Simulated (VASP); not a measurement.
Here is a VASP 6.6.1 calculation.

INCAR

```
PREC = Accurate ; ENCUT = 520
EDIFF = 1E-8 ; ISMEAR = -1
SIGMA = 0.01 ; LREAL = F
LASPH = T ; NELM = 120
ALGO = Normal ; ISIF = 2
LWAVE = F ; LCHARG = F
GGA = CA ; LEFG = T
NBANDS = 18 ; GGA_COMPAT = F
```

File KPOINTS:

```
Automatic mesh
0
Gamma
  8 8 8
```

The input POSCAR:

```
HfO2
1.0
    0.0000000000      2.5489464244      2.5489464244
    2.5489464244      0.0000000000      2.5489464244
    2.5489464244      2.5489464244      0.0000000000
Hf O
1 2
Direct
    0.0000000000      0.0000000000      0.0000000000
    0.2500000000      0.2500000000      0.2500000000
    0.7500000000      0.7500000000      0.7500000000
```

Potentials or basis: VASP PAW LDA potentials, release 64 (Hf_pv, O).

The run is started by

```sh
$ cat potpaw_LDA.64/Hf_pv/POTCAR potpaw_LDA.64/O/POTCAR > POTCAR
$ mpirun -np 1 vasp_std > vasp.out
```

(1) Estimate the band gap on the k mesh.

(2) Predict the pressure.

## Answers

(1) 3.55 eV.

(2) -17.2 GPa.

Caveat: the cell stands under tension; spin-orbit coupling is left out, which moves the levels of the heavy elements.

Cost: the VASP run behind this (3 atoms in its input) took 19 s (wall time) on one MPI rank of Intel Xeon Platinum 8259CL (Skylake/Cascade Lake). The host was shared with other jobs, which can slow a run.
